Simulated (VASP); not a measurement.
A run of VASP 6.6.1:

The input INCAR:

```
SYSTEM = BiO5
PREC = Accurate
ENCUT = 600
EDIFF = 1E-7
ISMEAR = 0
SIGMA = 0.2
LREAL = .False.
LASPH = .True.
NELM = 120
ALGO = Normal
ISIF = 3
LWAVE = .False.
LCHARG = .False.
GGA = PE
IBRION = 2
NSW = 36
EDIFFG = -0.08
GGA_COMPAT = .False.
NELMIN = 4
```

KPOINTS

```
Automatic mesh
0
Gamma
  4 4 4
  0 0 0
```

File POSCAR:

```
BiO5
1.0
    0.0000000000      3.3385625100      3.3385625100
    3.3385625100      0.0000000000      3.3385625100
    3.3385625100      3.3385625100      0.0000000000
Bi O
1 5
Direct
    0.0000000000      0.0000000000      0.0000000000
    0.2500000000      0.2500000000      0.2500000000
    0.1250000000      0.6250000000      0.6250000000
    0.6250000000      0.6250000000      0.6250000000
    0.6250000000      0.1250000000      0.6250000000
    0.6250000000      0.6250000000      0.1250000000
```

Potentials or basis: VASP PAW PBE potentials, release 64 (Bi_d, O).

Command:

```console
$ cat potpaw_PBE.64/Bi_d/POTCAR potpaw_PBE.64/O/POTCAR > POTCAR
$ mpirun -np 1 vasp_std > vasp.out
```

Hardware: 1 thread of Intel(R) Xeon(R) 6975P-C (Granite Rapids) (shared host).

Task: How long does it take, and how much memory?

Result: It took 63 s on 1 thread of Intel(R) Xeon(R) 6975P-C (Granite Rapids), on a shared host, peak memory 0.24 GiB. Counts: scf iterations 67, k points 8, ion steps 6.
